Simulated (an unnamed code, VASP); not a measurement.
**Al4SbP3: VASP beside the unnamed code**

POSCAR

```
Al4SbP3
1.0
    3.9969990129      0.0000000000      0.0000000000
    0.0000000000      3.9969990129      0.0000000000
    0.0000000000      0.0000000000     11.2827857269
P Al Sb
3 4 1
Direct
    0.0000000000      0.0000000000      0.2350240479
    0.5000000000      0.5000000000      0.0000000000
    0.0000000000      0.0000000000      0.7649759521
    0.0000000000      0.5000000000      0.1173674909
    0.5000000000      0.0000000000      0.8826325091
    0.0000000000      0.5000000000      0.6470439388
    0.5000000000      0.0000000000      0.3529560612
    0.5000000000      0.5000000000      0.5000000000
```

The input INCAR.step1:

```
SYSTEM = Al4SbP3
PREC = Accurate ; ENCUT = 520
EDIFF = 1E-5 ; ISMEAR = 0
SIGMA = 0.01 ; LREAL = .False.
LASPH = .True. ; NELM = 60
ALGO = Normal ; ISIF = 2
LWAVE = .True. ; LCHARG = .False.
GGA = PE ; NBANDS = 26
```

INCAR.step2

```
SYSTEM = Al4SbP3
PREC = Accurate ; ENCUT = 520
EDIFF = 1E-7 ; ISMEAR = 0
SIGMA = 0.01 ; LREAL = .False.
LASPH = .True. ; NELM = 60
ALGO = Normal ; ISIF = 2
LWAVE = .False. ; LCHARG = .False.
GGA = PE ; LHFCALC = .True.
AEXX = 0.25 ; PRECFOCK = Fast
ISTART = 1 ; NBANDS = 26
```

Contents of KPOINTS:

```
Automatic mesh
0
Gamma
  4 4 2
  0 0 0
```

Input for the unnamed code:

```yaml
crystal:
  lattice:
    - [3.9969990129, 0.0, 0.0]
    - [0.0, 3.9969990129, 0.0]
    - [0.0, 0.0, 11.2827857269]
  atoms:
    - { symbol: P, position: [0.0, 0.0, 0.2350240479] }
    - { symbol: Al, position: [0.0, 0.5, 0.1173674909] }
    - { symbol: P, position: [0.5, 0.5, 0.0] }
    - { symbol: Al, position: [0.5, 0.0, 0.8826325091] }
    - { symbol: P, position: [0.0, 0.0, 0.7649759521] }
    - { symbol: Al, position: [0.0, 0.5, 0.6470439388] }
    - { symbol: Sb, position: [0.5, 0.5, 0.5] }
    - { symbol: Al, position: [0.5, 0.0, 0.3529560612] }
kpoints:
  mp_grid: { grid: [4, 4, 2] }
  band_path:
    path:
      - [0.0, 0.0, 0.0]
      - [0.0, 0.5, 0.0]
      - [0.5, 0.5, 0.0]
      - [0.0, 0.0, 0.5]
      - [0.0, 0.5, 0.5]
      - [0.5, 0.5, 0.5]
    npoints: 1
hamiltonian:
  xc: pbe0
scf:
  occupations: { method: fixed }
  n_extra_bands: 6
output:
  forces: true
  stress: true
  eigenvalues: true
```

Alike in both runs: task single point; functional PBE0; k mesh 4 × 4 × 2; no spin polarisation.

```csv
,VASP,unnamed code
version,VASP 6.6.1,unnamed code
potentials or method,"VASP PAW PBE potentials, release 64 (P, Al, Sb)","plane waves, PAW"
plane-wave cutoff (eV),520,420
occupations,"gaussian, width 0.01 eV",fixed
valence electrons in the cell,32,42
```

VASP gave:

* gap on the k mesh at the Fermi level (eV): 2.03
* pressure (GPa): -0.5
* rms of the force components (eV/Å): 0.018

Q: Which values does the unnamed code return?

A: gap on the k mesh at the Fermi level (eV): 1.96; pressure (GPa): -0.2; rms of the force components (eV/Å): 0.006.

VASP's potentials hold 32 valence electrons a cell and the unnamed code's 42, so a difference there can come from the potentials and not from the codes. The unnamed code's warnings: stress exchange threshold loose, stress scf threshold loose.

Neither program's run includes spin-orbit coupling.

Cost of the runs:

- unnamed code: 71 s of wall time on 4 threads of an Arm Neoverse V1, started by `dft run input.yaml --threads 4 --pin off --max-ram 6451MiB --backend cpu --events-out ev --progress --plain --runs-dir out`.

Each time is that of a single run on a shared host, so it is rough. A run may also have computed things that aren't shown. The unnamed code was a development build.
